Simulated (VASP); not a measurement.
# TiO2 (R-3m) in VASP: further runs, part 2 of 2

VASP 6.6.1. Earlier steps stand in the parts before.

## Step 4: Single point, PBE+D3(BJ)+U (11.76 Å³/atom)

Contents of INCAR:

```
ALGO = Normal
EDIFF = 1E-6
ENCUT = 520
GGA = PE
ISIF = 2
ISMEAR = 0
IVDW = 12
LASPH = T
LCHARG = F
LDAU = T
LDAUJ = 0 0
LDAUL = 2 -1
LDAUPRINT = 1
LDAUTYPE = 2
LDAUU = 4 0
LMAXMIX = 4
LREAL = F
LWAVE = F
NBANDS = 19
NELM = 150
PREC = Accurate
SIGMA = 0.05
```

Contents of KPOINTS:

```
k-points
0
Gamma
  12 12 12
```

Contents of POSCAR:

```
TiO2
1.0
    1.5231886572      0.8794133812      4.3911498069
   -1.5231886572      0.8794133812      4.3911498069
    0.0000000000     -1.7588267625      4.3911498069
Ti O
1 2
Direct
    0.0000000000      0.0000000000      0.0000000000
    0.6017580785      0.6017580785      0.6017580785
    0.3982419215      0.3982419215      0.3982419215
```

Potentials or basis: VASP PAW PBE potentials, release 64 (Ti_sv, O).

The run is started by

```sh
$ cat potpaw_PBE.64/Ti_sv/POTCAR potpaw_PBE.64/O/POTCAR > POTCAR
$ mpirun -np 1 vasp_std > vasp.out
```

OUTCAR:

```text
EDIFF = 1E-6
   ENCUT = 520
   GGA = PE
   ISIF = 2
   ISMEAR = 0
   IVDW = 12
   LASPH = T
   LREAL = F
   NELM = 150
   PREC = Accurate
 IVDW          = 12

 ion  position               nearest neighbor table
   1  0.000  0.000  0.000-   2 1.96   3 1.96   2 1.96   2 1.96   3 1.96   3 1.96
   2  0.602  0.602  0.602-   1 1.96   1 1.96   1 1.96
   3  0.398  0.398  0.398-   1 1.96   1 1.96   1 1.96

  LATTYP: Found a trigonal (rhomboedric) cell.
 ALAT       =     4.7302926133
 COS(alpha) =     0.7926226235

  Lattice vectors:

 A1 = (   1.5231886572,   0.8794133812,   4.3911498069)
 A2 = (  -1.5231886572,   0.8794133812,   4.3911498069)
 A3 = (   0.0000000000,  -1.7588267625,   4.3911498069)

Analysis of symmetry for initial positions (statically):
=====================================================================
 Subroutine PRICEL returns:
 Original cell was already a primitive cell.

 Routine SETGRP: Setting up the symmetry group for a
 trigonal (rhombohedral) supercell.

 Subroutine GETGRP returns: Found 12 space group operations
 (whereof 12 operations were pure point group operations)
 out of a pool of 12 trial point group operations.

The static configuration has the point symmetry D_3d.

Analysis of symmetry for dynamics (positions and initial velocities):
=====================================================================
 Subroutine PRICEL returns:
 Original cell was already a primitive cell.

 Routine SETGRP: Setting up the symmetry group for a
 trigonal (rhombohedral) supercell.

 Subroutine GETGRP returns: Found 12 space group operations
 (whereof 12 operations were pure point group operations)
 out of a pool of 12 trial point group operations.

The dynamic configuration has the point symmetry D_3d.

 Subroutine INISYM returns: Found 12 space group operations
 (whereof 12 operations are pure point group operations),
 and found     1 'primitive' translations

----------------------------------------------------------------------------------------

                                     Primitive cell

  volume of cell :      35.2920

  direct lattice vectors                    reciprocal lattice vectors
     1.523188657  0.879413381  4.391149807     0.328258747  0.189520276  0.075910262
    -1.523188657  0.879413381  4.391149807    -0.328258747  0.189520276  0.075910262
     0.000000000 -1.758826763  4.391149807     0.000000000 -0.379040552  0.075910262

  length of vectors
     4.730292613  4.730292613  4.730292613     0.386567081  0.386567081  0.386567081

  position of ions in fractional coordinates (direct lattice)
     0.000000000  0.000000000  0.000000000
     0.601758078  0.601758078  0.601758078
     0.398241922  0.398241922  0.398241922

  ion indices of the primitive-cell ions
   primitive index   ion index
                 1           1
                 2           2
[... 89 lines left out ...]
   EFERMI_NEDOS =   21; number of points for ismear=-14 and -15
   IALGO  =     38    algorithm
   IMIX   =      4    mixing-type and parameters
     AMIX     =   0.40;   BMIX     =  1.00
     AMIX_MAG =   1.60;   BMIX_MAG =  1.00
  volume/ion in A,a.u.               =      11.76        79.39
  Fermi-wavevector in a.u.,A,eV,Ry     =   1.439638  2.720520 28.198839  2.072556
  Thomas-Fermi vector in A             =   2.558471
   LORBIT       =      0    0 simple, 1 ext, 2 COOP (PROOUT), +10 PAW based schemes
 LDA+U is selected, type is set to LDAUTYPE =  2
   angular momentum for each species LDAUL =     2   -1
   U (eV)           for each species LDAUU =   4.0  0.0
   J (eV)           for each species LDAUJ =   0.0  0.0
   GGA     = PE    functional components
   LHFCALC =     F    Hartree Fock is set to
   AEXX    =    0.0000 exact exchange contribution
   IVDW    =    12    specifies the selected vdW correction
   LEPSILON=     F    determine dielectric tensor
   LRPA    =     F    only Hartree local field effects (RPA)
 non-spin polarized calculation
 Gauss-broadening in eV      SIGMA  =   0.05
  energy-cutoff  :      520.00
  volume of cell :       35.29
 maximum number of plane-waves:       963
   NGX = 17   NGY = 17   NGZ = 17

atom =   1  type =  1  l = 2

 onsite density matrix

spin component  1

  0.1847  0.0000 -0.0000 -0.0902 -0.0000
  0.0000  0.1828  0.0000 -0.0000 -0.0902
 -0.0000  0.0000  0.0947  0.0000 -0.0000
 -0.0902 -0.0000  0.0000  0.1828  0.0000
 -0.0000 -0.0902 -0.0000  0.0000  0.1847

spin component  2

  0.1847  0.0000 -0.0000 -0.0902 -0.0000
  0.0000  0.1828  0.0000 -0.0000 -0.0902
 -0.0000  0.0000  0.0947  0.0000 -0.0000
 -0.0902 -0.0000  0.0000  0.1828  0.0000
 -0.0000 -0.0902 -0.0000  0.0000  0.1847

 occupancies and eigenvectors

  o =  0.0936  v =  0.0000 -0.7108 -0.0000  0.0000 -0.7034  0.0000  0.0000  0.0000  0.0000  0.0000      0.0000  0.0000  0.0000  0.0000  0.0000  0.0000  0.0000  0.0000  0.0000  0.0000
  o =  0.0936  v =  0.0000  0.0000  0.0000  0.0000  0.0000  0.0000 -0.7108 -0.0000  0.0000 -0.7034      0.0000  0.0000  0.0000  0.0000  0.0000  0.0000  0.0000  0.0000  0.0000  0.0000
  o =  0.0936  v =  0.0000  0.0000  0.0000  0.0000  0.0000 -0.7034  0.0000 -0.0000 -0.7108 -0.0000      0.0000  0.0000  0.0000  0.0000  0.0000  0.0000  0.0000  0.0000  0.0000  0.0000
  o =  0.0936  v = -0.7034  0.0000 -0.0000 -0.7108 -0.0000  0.0000  0.0000  0.0000  0.0000  0.0000      0.0000  0.0000  0.0000  0.0000  0.0000  0.0000  0.0000  0.0000  0.0000  0.0000
  o =  0.0947  v =  0.0000 -0.0000  1.0000  0.0000 -0.0000  0.0000  0.0000  0.0000  0.0000  0.0000      0.0000  0.0000  0.0000  0.0000  0.0000  0.0000  0.0000  0.0000  0.0000  0.0000
  o =  0.0947  v =  0.0000  0.0000  0.0000  0.0000  0.0000  0.0000 -0.0000  1.0000  0.0000 -0.0000      0.0000  0.0000  0.0000  0.0000  0.0000  0.0000  0.0000  0.0000  0.0000  0.0000
  o =  0.2739  v =  0.0000 -0.7034 -0.0000  0.0000  0.7108  0.0000  0.0000  0.0000  0.0000  0.0000      0.0000  0.0000  0.0000  0.0000  0.0000  0.0000  0.0000  0.0000  0.0000  0.0000
  o =  0.2739  v =  0.0000  0.0000  0.0000  0.0000  0.0000  0.0000 -0.7034 -0.0000  0.0000  0.7108      0.0000  0.0000  0.0000  0.0000  0.0000  0.0000  0.0000  0.0000  0.0000  0.0000
  o =  0.2739  v = -0.7108  0.0000  0.0000  0.7034  0.0000  0.0000  0.0000  0.0000  0.0000  0.0000      0.0000  0.0000  0.0000  0.0000  0.0000  0.0000  0.0000  0.0000  0.0000  0.0000
  o =  0.2739  v =  0.0000  0.0000  0.0000  0.0000  0.0000 -0.7108  0.0000  0.0000  0.7034  0.0000      0.0000  0.0000  0.0000  0.0000  0.0000  0.0000  0.0000  0.0000  0.0000  0.0000

 number of electron      23.9999996 magnetization

 Free energy of the ion-electron system (eV)
  ---------------------------------------------------
  ext. energy  EPLUGINS =         0.00000000
  ---------------------------------------------------
  free energy    TOTEN  =       -23.47874541 eV

  energy without entropy =      -23.47874541  energy(sigma->0) =      -23.47874541

 E-fermi :   4.0849     XC(G=0): -10.4529

 val. band max:        3.7109603394   @ k =  -0.1667   0.1667   0.0000
 cond. band min:       6.4867300775   @ k =   0.0000   0.0000   0.0000
 fundamental gap:      2.7757697381
 Fermi energy:         4.0849057024

 k-point     1 :       0.0000    0.0000    0.0000
  band No.  band energies     occupation
      1     -54.1041      2.00000
      2     -30.3677      2.00000
      3     -30.0682      2.00000
      4     -30.0682      2.00000
      5     -14.6876      2.00000
      6     -12.2251      2.00000
[... 505 lines left out ...]
      6     -12.9776      2.00000
[... 11 lines left out ...]
     18      15.3673      0.00000
     19      15.7244      0.00000

 [... further k-points ...]

------------------------ aborting loop because EDIFF is reached ----------------------------------------

 Edisp (eV)   -0.64045

 E8    (eV) :    -0.2513

  FORCE on cell =-STRESS in cart. coord.  units (eV):
  Direction    XX          YY          ZZ          XY          YZ          ZX
  --------------------------------------------------------------------------------------
  -------------------------------------------------------------------------------------
  Total       2.01297     2.01297     4.22789     0.00000    -0.00000     0.00000
  in kB      91.38428    91.38428   191.93679     0.00000    -0.00000     0.00000
  external pressure =      124.90 kB  Pullay stress =        0.00 kB

 VOLUME and BASIS-vectors are now :
 -----------------------------------------------------------------------------
  energy-cutoff  :      520.00
  volume of cell :       35.29
      direct lattice vectors                 reciprocal lattice vectors
     1.523188657  0.879413381  4.391149807     0.328258747  0.189520276  0.075910262
    -1.523188657  0.879413381  4.391149807    -0.328258747  0.189520276  0.075910262
     0.000000000 -1.758826763  4.391149807     0.000000000 -0.379040552  0.075910262

 POSITION                                       TOTAL-FORCE (eV/Angst)
 -----------------------------------------------------------------------------------
      0.00000      0.00000      0.00000         0.000000      0.000000     -0.000000
      0.00000     -0.00000      7.92723        -0.000000      0.000000     -1.769396
      0.00000     -0.00000      5.24622        -0.000000     -0.000000      1.769396
 -----------------------------------------------------------------------------------
    total drift:                                0.000000      0.000000     -0.000000

  FREE ENERGIE OF THE ION-ELECTRON SYSTEM (eV)
  ---------------------------------------------------
  free  energy   TOTEN  =       -24.1191925133 eV

  energy  without entropy=      -24.1191925133  energy(sigma->0) =      -24.11919251
```

stdout:

```text
POSCAR found type information on POSCAR TiO
 POSCAR found :  2 types and       3 ions
 scaLAPACK will be used
 LDA part: xc-table for (Slater+PW92), standard interpolation
 POSCAR, INCAR and KPOINTS ok, starting setup
 FFT: planning ... GRIDC
 FFT: planning ... GRID_SOFT
 FFT: planning ... GRID
 WAVECAR not read
 entering main loop
```

Run time: 4 min. Hardware: 1 thread of Intel Xeon 6975P-C (Granite Rapids), shared host; peak memory 0.29 GiB.

Results:

| Property | Result |
| --- | --- |
| Free energy | -24.1192 eV |
| Pressure | 12.5 GPa |
| Largest force | 1.769 eV/Å |
| Band gap on the k mesh | 2.78 eV (least direct gap 3.17 eV) |
| Dispersion energy per atom | -0.213 eV |

Forces on the atoms (eV/Å):
```
Ti   0.000  0.000  0.000
O    0.000  0.000 -1.769
O    0.000  0.000  1.769
```

Stress tensor (GPa, compression positive):
```
 9.14  0.00  0.00
 0.00  9.14  0.00
 0.00  0.00 19.19
```

Levels at points of the mesh, in eV from the valence-band top:
```
           k point  band 8  band 9  band 10  band 11  band 12  band 13  band 14  band 15  band 16  band 17
(0.00, 0.00, 0.00)   -4.62   -4.55    -0.89    -0.89    -0.40     2.78     2.78     4.37     6.93     6.93
(0.50, 0.00, 0.00)   -3.43   -3.35    -2.14    -1.50    -1.27     3.02     3.69     3.75     5.80     6.44
(0.50, 0.50, 0.00)   -3.31   -3.30    -2.29    -2.18    -0.60     3.15     3.63     3.70     5.61     6.52
(0.50, 0.50, 0.50)   -4.69   -3.22    -2.07    -0.74    -0.74     2.80     2.80     4.62     6.83     6.83
```

Eigenvalues of the final occupation matrices:
```tsv
site	spin	trace	eigenvalues
site 1 d	1	0.83	0.09 0.09 0.09 0.27 0.27
site 1 d	2	0.83	0.09 0.09 0.09 0.27 0.27
```

Caveat: the stress differs along the axes, from 9 to 19 GPa; forces of over 1 eV/Å act on the atoms, so gaps and moduli don't describe the material at rest. A k mesh can miss the band edges.

## Step 5: The runs side by side

| cell | gap on the mesh (eV) | pressure (GPa) | largest force (eV/Å) |
| --- | --- | --- | --- |
| a = 5.411 Å, angles 30.1°, 3 atoms | 3.42 | 32.7 | 1.37 |
| a = 5.052 Å, angles 33.7°, 3 atoms | 3.26 | 22.6 | 1.78 |
| a = 4.730 Å, angles 37.6°, 3 atoms | 2.78 | 12.5 | 1.77 |

Alike in all rows: task single point; level PBE+D3(BJ)+U; potentials or basis VASP PAW PBE potentials, release 64 (Ti_sv, O); no spin polarisation; Ti d U = 4.0 eV; k mesh 12 × 12 × 12; cutoff (eV) 520; smearing gaussian 0.05 eV.

Caveats: forces of over 1 eV/Å act on the atoms, so gaps and moduli don't describe the material at rest; the stress differs along the axes, from 11 to 44 GPa (at least some runs); the stress differs along the axes, from 15 to 26 GPa (at least some runs); the stress differs along the axes, from 9 to 19 GPa (at least some runs).

Total energies depend on the potentials used, so only differences within one code and one set of settings carry meaning.
